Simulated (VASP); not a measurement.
# Al7GaO12 (P1) in VASP: a series of runs, part 2 of 2

VASP 6.6.1. The steps go on from the part before.

### Step 3. Single point, PBEsol

INCAR

```
  PREC = Accurate
  ENCUT = 520
  EDIFF = 1E-7
  ISMEAR = -1
  SIGMA = 0.05
  LREAL = Auto
  LASPH = True
  NELM = 100
  ALGO = Normal
  ISIF = 2
  LWAVE = False
  LCHARG = False
  GGA = PS
  NBANDS = 384
  ISYM = 0
  LUSENCCL = False
```

KPOINTS

```
Automatic mesh
0
Gamma
  1 1 1
  0.25 0.25 0.25
```

POSCAR

```
Al7GaO12
1.0
   11.8683120000      0.0000000000     -0.0262040000
    0.0000000000      8.8035790000      0.0000000000
   -2.7170840000      0.0000000000     10.9810680000
Al O Ga
42 72 6
Direct
    0.4081490000      0.1651810000      0.1029300000
    0.4107910000      0.1679750000      0.6024290000
    0.4095000000      0.5013980000      0.1019680000
    0.4092690000      0.4982580000      0.6018790000
    0.4077030000      0.8343190000      0.1017950000
    0.4117620000      0.8299250000      0.6007460000
[... 112 lines left out ...]
    0.6575000000      0.0012190000      0.1583670000
    0.5898890000      0.8309100000      0.8956250000
```

Potentials or basis: VASP PAW PBE potentials, release 64 (Al, O, Ga_d).

Started as:

```bash
> cat potpaw_PBE.64/Al/POTCAR potpaw_PBE.64/O/POTCAR potpaw_PBE.64/Ga_d/POTCAR > POTCAR
> mpirun -np 1 vasp_std > vasp.out
```

OUTCAR:

```text
PREC = Accurate
   ENCUT = 520
   EDIFF = 1E-7
   ISMEAR = -1
   LREAL = Auto
   LASPH = True
   NELM = 100
   ISIF = 2
   GGA = PS
   ISYM = 0

 ion  position               nearest neighbor table
   1  0.408  0.165  0.103-  44 1.78  49 1.78  85 1.78  87 1.84   5 2.91   3 2.96   7 3.14  27 3.22
                            29 3.23  22 3.25  28 3.29  26 3.36
   2  0.411  0.168  0.602-  88 1.74  86 1.77  43 1.79  50 1.82   4 2.91   6 2.98  23 3.15  21 3.20
                            26 3.21  28 3.22   8 3.25  29 3.36
[... 1159 lines left out ...]
  Total        5.9993242      8.7239209      6.7505418     -2.1483993     -0.5589899     -1.1642488
  in kB        8.3821887     12.1889648      9.4317816     -3.0017195     -0.7810144     -1.6266755
  external PRESSURE =      10.0009784 kB  Pullay stress =       0.0000000 kB

 VOLUME and BASIS-vectors are now :
 -----------------------------------------------------------------------------
  energy-cutoff  :      520.00
  volume of cell :     1146.71
      direct lattice vectors                 reciprocal lattice vectors
    11.868312000  0.000000000 -0.026204000     0.084304036 -0.000000000  0.020859642
     0.000000000  8.803579000  0.000000000    -0.000000000  0.113590166 -0.000000000
    -2.717084000  0.000000000 10.981068000     0.000201174 -0.000000000  0.091115601

 POSITION                                       TOTAL-FORCE (eV/Angst)
 -----------------------------------------------------------------------------------
      4.56437      1.45418      1.11959         1.043379      0.729901     -0.258170
      3.23855      1.47878      6.60455        -0.969490     -0.935261     -0.296541
      4.58302      4.41410      1.10899        -0.011128     -0.321939     -0.131799
      3.22198      4.38645      6.59855        -0.275651      0.339878     -0.103090
      4.56216      7.34499      1.10713         0.414255     -0.397326     -0.145571
      3.25464      7.30631      6.58604        -0.810932      0.396998      0.072834
[... 112 lines left out ...]
      7.37312      0.01073      1.72181         0.517207     -0.647869      0.392169
      4.56750      7.31498      9.81946         0.043618      0.270600     -0.058268
 -----------------------------------------------------------------------------------
    total drift:                               -0.028273      0.011094     -0.009350

  FREE ENERGIE OF THE ION-ELECTRON SYSTEM (eV)
  ---------------------------------------------------
  free  energy   TOTEN  =      -915.4920918749 eV

  energy  without entropy=     -915.4920918748  energy(sigma->0) =     -915.49209187
```

OSZICAR:

```text
N       E                     dE             d eps       ncg     rms          rms(c)
DAV:   1     0.851708478962E+04    0.85171E+04   -0.26671E+05  1536   0.188E+03
DAV:   2     0.638679387657E+03   -0.78784E+04   -0.74479E+04  1760   0.521E+02
DAV:   3    -0.897398575011E+03   -0.15361E+04   -0.14833E+04  1944   0.219E+02
[... 12 lines left out ...]
DAV:  16    -0.915492091133E+03   -0.18905E-05   -0.75924E-05  2432   0.260E-02    0.627E-03
DAV:  17    -0.915492091756E+03   -0.62306E-06   -0.22317E-05  2528   0.193E-02    0.631E-03
DAV:  18    -0.915492091978E+03   -0.22217E-06   -0.13314E-05  2304   0.834E-03    0.339E-03
DAV:  19    -0.915492091943E+03    0.34923E-07   -0.23627E-06  2208   0.462E-03    0.172E-03
DAV:  20    -0.915492091875E+03    0.68072E-07   -0.38759E-07  1312   0.264E-03
   1 F= -.91549209E+03 E0= -.91549209E+03  d E =-.982133E-10
```

stdout:

```text
Offloading initialized ...    1 GPUs detected
 POSCAR found type information on POSCAR AlO Ga
 POSCAR found :  3 types and     120 ions
 scaLAPACK will be used selectively (only on CPU)
 -----------------------------------------------------------------------------
|                                                                             |
|                                                                             |
|     You enforced a specific xc type in the INCAR file but a different       |
|     I HOPE YOU KNOW WHAT YOU ARE DOING!                                     |
|                                                                             |
 -----------------------------------------------------------------------------

 LDA part: xc-table for (Slater+PW92), standard interpolation
 POSCAR, INCAR and KPOINTS ok, starting setup
 FFT: planning ... GRIDC
 FFT: planning ... GRID_SOFT
 FFT: planning ... GRID
 WAVECAR not read
 entering main loop
```

Wall time 3 min (1 × NVIDIA H100 80GB with 1 thread of AMD EPYC 7R13 (Zen 3), shared host); peak memory 2.1 GiB.

What came out:

```
Free energy            : -915.4921 eV
Pressure               : 1.0 GPa
Largest force          : 3.902 eV/Å
Band gap on the k mesh : 4.88 eV
```

Forces on the atoms (eV/Å):
```
Al   1.043  0.730 -0.258
Al  -0.969 -0.935 -0.297
Al  -0.011 -0.322 -0.132
Al  -0.276  0.340 -0.103
Al   0.414 -0.397 -0.146
Al  -0.811  0.397  0.073
Al  -1.188  0.269  0.491
Al   0.472 -0.150 -0.409
Al  -0.292 -0.591  0.910
Al  -0.860 -0.104 -0.281
Al  -0.047  0.772  0.478
Al   0.402  0.501 -0.154
Al  -0.395  0.560  0.035
Al  -0.672 -1.260  0.126
Al  -0.131 -0.094 -0.905
Al   0.155  0.442  1.139
Al   0.530 -0.085  0.586
Al   0.093  0.309 -1.363
Al  -0.291  1.382  0.220
Al   0.050 -0.628 -0.178
Al  -0.061 -0.204 -0.320
Al  -0.487  0.042  0.035
Al   0.619  0.431  0.112
Al  -0.045  0.001 -0.175
Al  -0.331  0.071 -0.191
Al   0.270 -0.116 -0.407
Al  -0.196  0.510 -0.607
Al  -0.570  0.467  0.157
Al   0.069 -0.421  0.030
Al  -0.604 -0.525 -0.238
Al   0.286  0.038  0.105
Al   0.018  0.462 -0.184
Al  -0.038  0.844  0.391
Al   0.689  0.821 -0.644
Al   0.664 -1.066  0.471
Al   0.002  0.608  0.155
Al  -0.187 -1.054  0.191
Al  -0.625 -0.127  0.019
Al  -0.271  0.209  1.004
Al  -0.253  0.437  0.355
Al   0.046  0.580 -0.216
Al   0.143  0.071  0.420
O    0.456  0.603  0.418
O    0.016  0.073  0.137
O    0.204  0.095 -0.311
O   -0.134 -0.023  0.041
O    0.017 -0.145  0.746
O    0.085  0.081  0.832
O    0.050 -0.269  0.306
O    0.399  0.430  0.287
O   -0.317  0.315  0.154
O    0.116 -0.305 -0.171
O   -0.235 -0.106 -0.147
O    0.336 -0.016 -0.395
O    0.079 -1.073  0.352
O   -1.712 -2.583 -0.702
O   -1.007  1.851  0.070
O   -2.321 -0.409 -0.740
O   -0.432 -0.253  0.394
O   -1.183  3.706 -0.309
O    0.235 -0.318 -0.330
O   -0.141  0.127 -0.145
O    0.352  0.202  0.209
O    0.273 -0.001  1.755
O    0.518 -0.167  1.999
O   -0.071 -0.127  0.751
O    0.055 -0.063 -1.334
O    0.313  0.168 -1.112
O    0.233  0.351  0.198
O   -0.094 -0.383 -0.977
O    0.302 -0.347 -0.037
O   -0.104 -0.076 -0.530
O    0.554  0.162 -0.190
O    0.335 -0.213 -0.030
O    1.098  0.081 -0.616
O    1.253  0.069 -0.769
O    0.703 -0.178 -0.066
O    0.826 -0.191 -1.505
O    0.544 -0.001  0.180
O   -1.690  0.271  2.016
O    0.320  0.153 -0.087
O   -0.186  0.070  0.905
O    0.261 -0.191 -0.376
O    0.001 -0.272  0.094
O   -1.951  0.269 -0.472
O    0.485  0.167 -0.027
O   -0.614 -1.182 -0.195
O    0.277  0.123  0.093
O    0.083  0.659 -0.118
O    0.353 -0.028  0.012
O   -0.295 -0.033 -0.040
O   -0.689  0.161 -0.090
O   -0.333 -1.438  0.026
O    0.192 -0.390  0.017
O    0.238 -0.664 -0.003
O   -1.267  0.104 -0.349
O    0.297  1.376 -1.559
O   -0.258 -0.036  0.049
O   -0.229  0.232 -0.144
O   -0.321 -0.339  0.676
O    0.424 -0.920  1.003
O   -0.303 -0.247  0.451
O   -0.447  0.928  0.742
O    0.399 -0.161 -0.162
O   -0.213  0.143 -0.094
O    0.304  0.234 -0.222
O    0.526 -0.801  0.332
O    0.654  0.022 -0.629
O    0.208 -0.581 -0.112
O    0.422  0.366  0.363
O    0.451 -0.297 -0.340
O    0.404  0.320  0.138
O   -0.330 -0.934 -0.397
O    1.429 -2.354  0.522
Ga   0.332 -0.885 -0.499
Ga   1.591  0.822  0.894
Ga   0.877 -0.259 -0.131
Ga   0.084  1.686 -1.330
Ga   0.517 -0.648  0.392
Ga   0.044  0.271 -0.058
```

Caveat: the PAW data sets were made with another functional, which shifts forces and pressure a little; a shifted mesh leaves out Γ, where band edges can lie.
